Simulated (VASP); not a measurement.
Here is a VASP 6.6.1 calculation.

INCAR

```
SYSTEM = WSe2
PREC = Accurate
ENCUT = 400
EDIFF = 1E-6
ISMEAR = 0
SIGMA = 0.04
LREAL = .FALSE.
LASPH = .TRUE.
NELM = 120
ALGO = Normal
ISIF = 2
LWAVE = .FALSE.
LCHARG = .TRUE.
LDIPOL = .TRUE.
IDIPOL = 3
DIPOL = 0.5 0.5 0.424
GGA = PS
LELF = .TRUE.
LVHAR = .TRUE.
LVACPOTAV = .TRUE.
NBANDS = 20
GGA_COMPAT = .FALSE.
NELMDL = -8
```

The input KPOINTS:

```
Automatic mesh
0
G
  12 12 1
  0 0 0
```

File POSCAR:

```
WSe2
1.0
    3.2387060409      0.0000000000      0.0000000000
   -1.6193530205      2.8048017068      0.0000000000
    0.0000000000      0.0000000000     21.5600000000
Se W
2 1
Direct
    0.6666666667      0.3333333333      0.3459982585
    0.6666666667      0.3333333333      0.5025166269
    0.3333333333      0.6666666667      0.4242565446
```

Potentials or basis: VASP PAW PBE potentials, release 64 (Se, W_sv).

Command:

```console
$ cat potpaw_PBE.64/Se/POTCAR potpaw_PBE.64/W_sv/POTCAR > POTCAR
$ mpirun -np 1 vasp_std > vasp.out
```

Task: What does it give for the largest force?

Result: 0.021 eV/Å.

Task: Predict the band gap on the k mesh.

Result: 1.62 eV (least direct gap 1.83 eV).

Forces on the atoms (eV/Å):
```
Se   0.000  0.000 -0.021
Se   0.000  0.000  0.021
W    0.000  0.000  0.000
```

Caveat: the PAW data sets were made with another functional, which shifts forces and pressure a little; spin-orbit coupling is left out, which moves the levels of the heavy elements.

Timing: the PBEsol single point behind this (3 atoms in its input) needed 84 s (wall time) on one MPI rank of Intel Xeon 8481C. The host was shared with other jobs.
